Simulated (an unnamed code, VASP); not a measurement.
## One calculation of BaTe, two programs

```xyz
4
Lattice="5.8519 0.0000 0.0000 -2.9259 5.0679 0.0000 0.0000 0.0000 6.8592" Properties=species:S:1:pos:R:3 pbc="T T T"
Ba    0.0000    3.3786    1.7148
Ba    2.9259    1.6893    5.1444
Te    2.9259    1.6893    1.7148
Te    0.0000    3.3786    5.1444
```

Alike in both runs: task single point; functional PBE; k mesh 6 × 6 × 4; no spin polarisation.

```csv
,VASP,unnamed code
version,VASP 6.6.1,unnamed code
potentials or method,"VASP PAW PBE potentials, release 64 (Ba_sv, Te)","plane waves, PAW"
plane-wave cutoff (eV),520,420
occupations,"gaussian, width 0.01 eV",fixed
valence electrons in the cell,32,52
```

|  | VASP | unnamed code | unnamed code less VASP |
| --- | --- | --- | --- |
| gap on the k mesh at the Fermi level (eV) | 1.77 | 1.85 | +0.086 |
| pressure (GPa) | 1.8 | 1.6 | -0.29 |
| traceless stress, the component that is largest in VASP (GPa) | 0.29 | 0.23 | -0.066 |

VASP's potentials hold 32 valence electrons a cell and the unnamed code's 52, so a difference there can come from the potentials and not from the codes.

Spin-orbit coupling is off throughout.

Time and hardware:

- unnamed code: 3.9 s of wall time on 2 threads of an Arm Neoverse V1, started by `dft run input.yaml --threads 2 --pin off --max-ram 2764MiB --backend cpu --events-out ev --progress --plain --runs-dir out`.

Each run was timed once on a host shared with other jobs, which can slow it. A run may also have computed things that aren't shown. The unnamed code was a development build. These times show the scale of the cost.
